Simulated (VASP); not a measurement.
Here is a VASP 6.6.1 calculation.

The input INCAR:

```
SYSTEM = MoS2
ALGO = Normal ; DIPOL = 0.5 0.5 0.640
EDIFF = 1E-6 ; ENCUT = 400
GGA = PS ; GGA_COMPAT = .FALSE.
IDIPOL = 3 ; ISIF = 2
ISMEAR = 0 ; IVDW = 13
LASPH = .TRUE. ; LCHARG = .FALSE.
LDIPOL = .TRUE. ; LREAL = .FALSE.
LWAVE = .FALSE. ; NBANDS = 20
NELM = 120 ; NELMDL = -8
PREC = Accurate ; SIGMA = 0.04
```

File KPOINTS:

```
k-points
0
G
  12 12 1
  0 0 0
```

The input POSCAR:

```
MoS2
1.0
    3.1656574208      0.0000000000      0.0000000000
   -1.5828287104      2.7415397461      0.0000000000
    0.0000000000      0.0000000000     25.1567271206
S Mo
2 1
Direct
    0.6666666667      0.3333333333      0.5782070112
    0.6666666667      0.3333333333      0.7021198273
    0.3333333333      0.6666666667      0.6406506942
```

Potentials or basis: VASP PAW PBE potentials, release 64 (S, Mo_sv).

Command:

```bash
$ cat potpaw_PBE.64/S/POTCAR potpaw_PBE.64/Mo_sv/POTCAR > POTCAR
$ mpirun -np 1 vasp_std > vasp.out
```

Q: What does it give for the largest force?

A: 0.399 eV/Å.

Q: Predict the band gap on the k mesh.

A: 1.73 eV.

Forces in eV/Å, atoms in the order of the input:
```
S    0.000  0.000  0.399
S    0.000  0.000 -0.026
Mo   0.000  0.000 -0.373
```

Caveat: the PAW data sets were made with another functional, which shifts forces and pressure a little.

Time and hardware: the PBEsol+D4 single point behind this (3 atoms in its input) needed 2.1 min on one MPI rank of Intel Xeon 8481C. The host was shared with other jobs, which can slow a run.
